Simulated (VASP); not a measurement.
Wanted: the native input for a VASP 6.6.1 run.

```yaml
Task: single point
Functional: PBE
Potentials_or_basis: VASP PAW PBE potentials, release 64 (Co)
Cutoff: 520 eV
k_mesh: 24 × 24 × 13
Occupations: fermi-dirac, width 0.1 eV
Spin: no spin polarisation
Dipole_correction: no
Further_INCAR_settings: ALGO = Normal; EDIFF = 1e-06; NBANDS = 16
```

The structure of Co lies in POSCAR:

```
Co
1.0
    2.3558394588      0.0000000000      0.0000000000
   -1.1779197294      2.0402168186      0.0000000000
    0.0000000000      0.0000000000      3.7954662248
Co
2
Direct
    0.3333333333      0.6666666667      0.2500000000
    0.6666666667      0.3333333333      0.7500000000
```

This cell differs from its parent crystal: volume scaled by 0.88.

One way to write it, as run:

INCAR

```
SYSTEM = Co
  PREC = Accurate
  ENCUT = 520
  EDIFF = 1E-6
  ISMEAR = -1
  SIGMA = 0.1
  LREAL = .FALSE.
  LASPH = .TRUE.
  NELM = 60
  ALGO = Normal
  ISIF = 2
  LWAVE = .FALSE.
  LCHARG = .FALSE.
  GGA = PE
  NBANDS = 16
```

KPOINTS

```
Automatic mesh
0
G
  24 24 13
  0 0 0
```

Potentials or basis: VASP PAW PBE potentials, release 64 (Co).

Launch:

```bash
$ cat potpaw_PBE.64/Co/POTCAR > POTCAR
$ mpirun -np 1 vasp_std > vasp.out
```

It gave:

| Item | Value |
| --- | --- |
| Pressure | 41.5 GPa |
| Band gap on the k mesh | zero (band 9 reaches 13.47 eV, above the bottom of band 10 at 11.61 eV) |

Caveat: the run has no spin polarisation.

Wall time 42 s on 1 thread of Intel(R) Xeon(R) 6975P-C (Granite Rapids), with other jobs on the host, peak memory 0.21 GiB.
